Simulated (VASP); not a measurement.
# SnS2 in VASP: a series of runs

Runs on SnS2. Level: PBE+D3(BJ). Tasks: single point.

Everything below comes from runs of VASP 6.6.1. Logs are shortened: lines on timing, memory, paths and dates and some standing lists are left out, and cuts for length are marked.

## Step 1: The cell of the first run

The cell holds a slab with vacuum, 3 atoms: a = 3.445 Å, b = 3.445 Å, c = 31.916 Å, α = 90.00°, β = 90.00°, γ = 120.00°.

## Step 2: Single point, PBE+D3(BJ)

Contents of INCAR:

```
SYSTEM = SnS2
PREC = Accurate
ENCUT = 400
EDIFF = 1E-6
ISMEAR = 0
SIGMA = 0.02
LREAL = .False.
LASPH = .True.
NELM = 120
ALGO = Normal
ISIF = 2
LWAVE = .False.
LCHARG = .False.
LDIPOL = .True.
IDIPOL = 3
DIPOL = 0.5 0.5 0.500
GGA = PE
IVDW = 12
NBANDS = 20
GGA_COMPAT = .False.
NELMDL = -8
```

Contents of KPOINTS:

```
Automatic mesh
0
Gamma
  9 9 1
  0 0 0
```

Contents of POSCAR:

```
SnS2
1.0
    3.4450000000      0.0000000000      0.0000000000
   -1.7225000000      2.9834575160      0.0000000000
    0.0000000000      0.0000000000     31.9155374534
S Sn
2 1
Direct
    0.0000000000      0.0000000000      0.4498820350
    0.6666666667      0.3333333333      0.5501466790
    0.3333333333      0.6666666667      0.5000147314
```

Potentials or basis: VASP PAW PBE potentials, release 64 (S, Sn_d).

Run with:

```bash
cat potpaw_PBE.64/S/POTCAR potpaw_PBE.64/Sn_d/POTCAR > POTCAR
mpirun -np 1 vasp_std > vasp.out
```

OUTCAR:

```text
SYSTEM = SnS2
   PREC = Accurate
   ENCUT = 400
   EDIFF = 1E-6
   ISMEAR = 0
   LREAL = .False.
   LASPH = .True.
   NELM = 120
   ISIF = 2
   GGA = PE
   IVDW = 12
   NELMDL = -8
 IVDW          = 12

 ion  position               nearest neighbor table
   1  0.000  0.000  0.450-   3 2.55   3 2.55   3 2.55
   2  0.667  0.333  0.550-   3 2.55   3 2.55   3 2.55
   3  0.333  0.667  0.500-   2 2.55   2 2.55   2 2.55   1 2.55   1 2.55   1 2.55

  LATTYP: Found a hexagonal cell.
 ALAT       =     3.4450000000
 C/A-ratio  =     9.2643069531

  Lattice vectors:

 A1 = (   3.4450000000,   0.0000000000,   0.0000000000)
 A2 = (  -1.7225000000,   2.9834575160,   0.0000000000)
 A3 = (   0.0000000000,   0.0000000000,  31.9155374534)

Analysis of symmetry for initial positions (statically):
=====================================================================
 Subroutine PRICEL returns:
 Original cell was already a primitive cell.

 Routine SETGRP: Setting up the symmetry group for a
 hexagonal supercell.

 Subroutine GETGRP returns: Found 12 space group operations
 (whereof  6 operations were pure point group operations)
 out of a pool of 24 trial point group operations.

The static configuration has the point symmetry C_3v.
 The point group associated with its full space group is D_3d.

Analysis of symmetry for dynamics (positions and initial velocities):
=====================================================================
 Subroutine PRICEL returns:
 Original cell was already a primitive cell.

 Routine SETGRP: Setting up the symmetry group for a
 hexagonal supercell.

 Subroutine GETGRP returns: Found 12 space group operations
 (whereof  6 operations were pure point group operations)
 out of a pool of 24 trial point group operations.

The dynamic configuration has the point symmetry C_3v.
 The point group associated with its full space group is D_3d.

 Subroutine INISYM returns: Found 12 space group operations
 (whereof  6 operations are pure point group operations),
 and found     1 'primitive' translations

----------------------------------------------------------------------------------------

                                     Primitive cell

  volume of cell :     328.0282

  direct lattice vectors                    reciprocal lattice vectors
     3.445000000  0.000000000  0.000000000     0.290275762  0.167590789  0.000000000
[... 80 lines left out ...]
   NFREE  =      0    steps in history (QN), initial steepest desc. (CG)
   ISIF   =      2    stress and relaxation
   ISYM   =      2    0-nonsym 1-usesym 2-fastsym
   POTIM  = 0.5000    time-step for ionic-motion
   TEBEG  =    0.0;   TEEND  =   0.0 temperature during run
   PSTRESS=    0.0 pullay stress
   NELECT =      26.0000    total number of electrons
   NUPDOWN=      -1.0000    fix difference up-down
   EMIN   =  10.00;   EMAX   =-10.00  energy-range for DOS
   EFERMI =   0.00;   METHOD = LEGACY
   ISMEAR =     0;   SIGMA  =   0.02  broadening in eV -4-tet -1-fermi 0-gaus
   EFERMI_NEDOS =   21; number of points for ismear=-14 and -15
   IALGO  =     38    algorithm
   IMIX   =      4    mixing-type and parameters
     AMIX     =   0.40;   BMIX     =  1.00
     AMIX_MAG =   1.60;   BMIX_MAG =  1.00
  volume/ion in A,a.u.               =     109.34       737.88
  Fermi-wavevector in a.u.,A,eV,Ry     =   0.703227  1.328906  6.728465  0.494528
  Thomas-Fermi vector in A             =   1.788141
   LORBIT       =      0    0 simple, 1 ext, 2 COOP (PROOUT), +10 PAW based schemes
   GGA     = PE    functional components
   LHFCALC =     F    Hartree Fock is set to
   AEXX    =    0.0000 exact exchange contribution
   IVDW    =    12    specifies the selected vdW correction
   LEPSILON=     F    determine dielectric tensor
   LRPA    =     F    only Hartree local field effects (RPA)
 non-spin polarized calculation
 Gauss-broadening in eV      SIGMA  =   0.02
  energy-cutoff  :      400.00
  volume of cell :      328.03
 maximum number of plane-waves:      6015
 NGX is ok and might be reduce to    24
   NGX = 11   NGY = 11   NGZ =105

 dipolmoment           0.000000      0.000000     -0.000000 electrons x Angstroem

 number of electron      26.0000006 magnetization

 dipolmoment           0.000000      0.000000      0.000162 electrons x Angstroem

 Free energy of the ion-electron system (eV)
  ---------------------------------------------------
  ext. energy  EPLUGINS =         0.00000000
  ---------------------------------------------------
  free energy    TOTEN  =       -12.83307258 eV

  energy without entropy =      -12.83307258  energy(sigma->0) =      -12.83307258

 E-fermi :  -3.6362     XC(G=0):  -2.2613

 val. band max:       -3.7316836938   @ k =   0.0000   0.0000   0.0000
 cond. band min:      -2.5354522459   @ k =   0.4444   0.0000   0.0000
 fundamental gap:      1.1962314479
 Fermi energy:        -3.6362097050

 k-point     1 :       0.0000    0.0000    0.0000
  band No.  band energies     occupation
      1     -25.0304      2.00000
      2     -25.0304      2.00000
      3     -24.9414      2.00000
      4     -24.8987      2.00000
      5     -24.8987      2.00000
      6     -18.1225      2.00000
[... 265 lines left out ...]
     19       5.7785      0.00000
     20       5.7801      0.00000

------------------------ aborting loop because EDIFF is reached ----------------------------------------

 vacuum level on the upper side and lower side of the slab       (xc-potential included)        -0.008        -0.011

 Edisp (eV)   -0.77370

 E8    (eV) :    -0.3389

  FORCE on cell =-STRESS in cart. coord.  units (eV):
  Direction    XX          YY          ZZ          XY          YZ          ZX
  --------------------------------------------------------------------------------------
  -------------------------------------------------------------------------------------
  Total       4.03514     4.03514    -1.73917     0.00000     0.00000     0.00000
  in kB      19.70872    19.70872    -8.49458     0.00000     0.00000     0.00000
  external pressure =       10.31 kB  Pullay stress =        0.00 kB

 VOLUME and BASIS-vectors are now :
 -----------------------------------------------------------------------------
  energy-cutoff  :      400.00
  volume of cell :      328.03
      direct lattice vectors                 reciprocal lattice vectors
     3.445000000  0.000000000  0.000000000     0.290275762  0.167590789  0.000000000
    -1.722500000  2.983457516  0.000000000     0.000000000  0.335181579  0.000000000
     0.000000000  0.000000000 31.915537453     0.000000000  0.000000000  0.031332701

 POSITION                                       TOTAL-FORCE (eV/Angst)
 -----------------------------------------------------------------------------------
      0.00000      0.00000     14.35823        -0.000000      0.000000      0.535081
      1.72250      0.99449     17.55823         0.000000      0.000000     -0.535081
     -0.00000      1.98897     15.95824         0.000000      0.000000      0.000000
 -----------------------------------------------------------------------------------
    total drift:                               -0.000000      0.000000      0.023208

  FREE ENERGIE OF THE ION-ELECTRON SYSTEM (eV)
  ---------------------------------------------------
  free  energy   TOTEN  =       -13.6067694957 eV

  energy  without entropy=      -13.6067694957  energy(sigma->0) =      -13.60676950

 vacuum level on the upper side and lower side of the slab         2.271         2.268
```

It took 1.7 min on 1 thread of AMD EPYC 9R45 (Zen 5), shared host; peak memory 0.31 GiB.

What came out:

```yaml
Free_energy: -13.6068 eV
Largest_force: 0.535 eV/Å
Band_gap_on_the_k_mesh: 1.20 eV, indirect (least direct gap 1.73 eV)
Dispersion_energy_per_atom: -0.258 eV
```

Forces on the atoms (eV/Å):
```
S    0.000  0.000  0.535
S    0.000  0.000 -0.535
Sn   0.000  0.000  0.000
```

Caveat: spin-orbit coupling is left out, which moves the levels of the heavy elements.

## Step 3: Single point, PBE+D3(BJ)

Contents of INCAR:

```
SYSTEM = SnS2
PREC     = Accurate       ! precision mode
ENCUT    = 400            ! plane-wave cutoff, eV
EDIFF    = 1E-6           ! SCF threshold, eV
ISMEAR   = 0              ! smearing method
SIGMA    = 0.02           ! smearing width, eV
LREAL    = .FALSE.        ! projectors in reciprocal space
LASPH    = .TRUE.         ! aspherical terms in the spheres
NELM     = 120            ! most SCF steps
ALGO     = Normal         ! electronic algorithm
ISIF     = 2              ! what is computed and relaxed
LWAVE    = .FALSE.        ! write WAVECAR
LCHARG   = .TRUE.         ! write CHGCAR
LDIPOL   = .TRUE.       
IDIPOL   = 3            
DIPOL    = 0.5 0.5 0.500
GGA      = PE             ! functional
IVDW     = 12             ! dispersion correction
LELF     = .TRUE.         ! ELF
LVHAR    = .TRUE.       
LVACPOTAV= .TRUE.       
NBANDS   = 20             ! bands
GGA_COMPAT= .FALSE.      
NELMDL   = -8
```

Contents of KPOINTS:

```
Automatic mesh
0
G
  9 9 1
  0 0 0
```

Contents of POSCAR:

```
SnS2
1.0
    3.4450000000      0.0000000000      0.0000000000
   -1.7225000000      2.9834575160      0.0000000000
    0.0000000000      0.0000000000     31.9155374534
S Sn
2 1
Direct
    0.0000000000      0.0000000000      0.4559292463
    0.6666666667      0.3333333333      0.5440994676
    0.3333333333      0.6666666667      0.5000146862
```

Potentials or basis: VASP PAW PBE potentials, release 64 (S, Sn_d).

Run with:

```bash
cat potpaw_PBE.64/S/POTCAR potpaw_PBE.64/Sn_d/POTCAR > POTCAR
mpirun -np 1 vasp_std > vasp.out
```

Run time: 1.9 min. Hardware: 1 thread of AMD EPYC 9R45 (Zen 5), shared host; peak memory 0.31 GiB.

Results (log left out):

```yaml
Free_energy: -13.3006 eV
Largest_force: 2.267 eV/Å
Band_gap_on_the_k_mesh: 1.96 eV, indirect (least direct gap 2.30 eV)
Dispersion_energy_per_atom: -0.269 eV
Ionisation_potential_of_the_upper_face: 6.49 eV
```

Forces on the atoms (eV/Å):
```
S    0.000  0.000 -2.267
S    0.000  0.000  2.267
Sn   0.000  0.000  0.000
```

Levels at points of the mesh, in eV from the valence-band top:
```csv
k point,band 10,band 11,band 12,band 13,band 14,band 15,band 16,band 17
"(0.00, 0.00, 0.00)",-0.61,-0.61,-0.09,-0.09,3.63,4.15,5.85,5.85
```

Caveat: spin-orbit coupling is left out, which moves the levels of the heavy elements.
